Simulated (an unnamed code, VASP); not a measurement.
## Two plane-wave programs on AlP

```
CELL_PARAMETERS angstrom
3.92631 0.00000 0.00000
-1.96315 3.40028 0.00000
0.00000 0.00000 17.51751
ATOMIC_POSITIONS crystal
Al 0.33333 0.66667 0.25739
P 0.66667 0.33333 0.25689
```

Alike in both runs: task single point; functional PBE; dispersion D3(BJ); k mesh 9 × 9 × 1; no spin polarisation.

|  | VASP | unnamed code |
| --- | --- | --- |
| version | VASP 6.6.1 | unnamed code |
| potentials or method | VASP PAW PBE potentials, release 64 (Al, P), cutoff 400 eV | scalar-relativistic, plane waves, PAW |
| occupations | tetrahedron | tetrahedron-uncorrected |
| valence electrons in the cell | 8 | 8 |

```csv
,VASP,unnamed code,unnamed code less VASP
gap on the k mesh at the Fermi level (eV),2.39,2.39,-0.006
```

The unnamed code's warnings: band table not solved further.

Run times:

- unnamed code: 3 s of wall time on 1 thread of an Intel Xeon Platinum 8259CL (Skylake/Cascade Lake), started by `dft run input.yaml --threads 1 --pin off --max-ram 3072MiB --backend cpu --events-out ev --progress --plain --runs-dir out`.

Each time is that of a single run on a shared host, so it is rough. A run may also have computed things that aren't shown. The unnamed code was a development build. These times show the scale of the cost.
